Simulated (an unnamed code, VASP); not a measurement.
# Two plane-wave programs on LaMn3

Contents of INCAR:

```
ALGO = Fast ; EDIFF = 1E-6
ENCUT = 520 ; GGA = PE
ISIF = 2 ; ISMEAR = 0
ISPIN = 2 ; LASPH = T
LCHARG = F ; LMAXMIX = 6
LORBIT = 11 ; LREAL = F
LWAVE = F ; MAGMOM = 0 3.56 3.56 3.56
NBANDS = 37 ; NELM = 150
PREC = Accurate ; SIGMA = 0.05
```

The input KPOINTS:

```
k-points
0
Gamma
  8 8 8
```

The input POSCAR:

```
LaMn3
1.0
    4.1647419280      0.0000000000      0.0000000000
    0.0000000000      4.1647419280      0.0000000000
    0.0000000000      0.0000000000      4.1647419280
La Mn
1 3
Direct
    0.0000000000      0.0000000000      0.0000000000
    0.0000000000      0.5000000000      0.5000000000
    0.5000000000      0.5000000000      0.0000000000
    0.5000000000      0.0000000000      0.5000000000
```

Input for the unnamed code:

```yaml
crystal:
  lattice:
    - [4.164741928, 0.0, 0.0]
    - [0.0, 4.164741928, 0.0]
    - [0.0, 0.0, 4.164741928]
  atoms:
    - { symbol: La, position: [0.0, 0.0, 0.0] }
    - { symbol: Mn, position: [0.0, 0.5, 0.5], spin: 3.56 }
    - { symbol: Mn, position: [0.5, 0.5, 0.0], spin: 3.56 }
    - { symbol: Mn, position: [0.5, 0.0, 0.5], spin: 3.56 }
basis:
  ecutwfc: 420
  ecutrho_ratio: 4
kpoints:
  mp_grid: { grid: [8, 8, 8] }
  band_path:
    path:
      - [[0.0, 0.0, 0.0], [0.0, 0.5, 0.0], [0.5, 0.5, 0.0], [0.0, 0.0, 0.0], [0.5, 0.5, 0.5], [0.0, 0.5, 0.0]]
      - [[0.5, 0.5, 0.5], [0.5, 0.5, 0.0]]
    npoints: 14
hamiltonian:
  xc: pbe
scf:
  occupations: { method: gaussian, width: 0.05 }
  lower_state_search: "off"
  n_extra_bands: 28
output:
  forces: true
  stress: true
  eigenvalues: true
  populations: true
  hubbard: { sites: [{ species: La, l: f }] }
  dos: { projected: true, de: 0.02, nscf_kmesh: { grid: [12, 12, 12] } }
  bader: true
  write_density: true
  write_potential: true
  elf: true
  volumetric_format: npy
magnetization:
  spin_polarized: true
checkpoint:
  read: start.run
  write: ck
  compress: false
  write_wavefunctions: false
  write_every: 100000
```

Alike in both runs: task single point; functional PBE; k mesh 8 × 8 × 8; occupations gaussian, width 0.05 eV; collinear spin.

```csv
,VASP,unnamed code
version,VASP 6.6.1,unnamed code
potentials or method,"VASP PAW PBE potentials, release 64 (La, Mn_pv)","scalar-relativistic, plane waves, PAW"
plane-wave cutoff (eV),520,420
valence electrons in the cell,50,56
```

|  | VASP | unnamed code | unnamed code less VASP |
| --- | --- | --- | --- |
| gap on the k mesh at the Fermi level (eV) | none | none | - |
| pressure (GPa) | 0.0 | 0.0 | +0.02 |
| net moment per atom (μB) | 2.36 | 2.37 | +0.005 |
| size of the moment on the site where the two differ most (μB) | 0.22 | 0.15 | -0.071 |

Site moments also hang on the region over which each program counts them. A gap of «none» marks a metal or a gap that the smearing closes. VASP's potentials hold 50 valence electrons a cell and the unnamed code's 56, so a difference there can come from the potentials and not from the codes. The unnamed code's warnings: stability check not made.

Neither program's run includes spin-orbit coupling.

Run times:

- unnamed code: 39 s of wall time on 2 threads of an Arm Neoverse V1, started by `dft run input.yaml --threads 2 --pin off --max-ram 2662MiB --backend cpu --events-out ev --progress --plain --runs-dir out`.

Each run was timed once on a host shared with other jobs, which can slow it. A time includes anything else that the run computed. The unnamed code was a development build. These times show the scale of the cost.
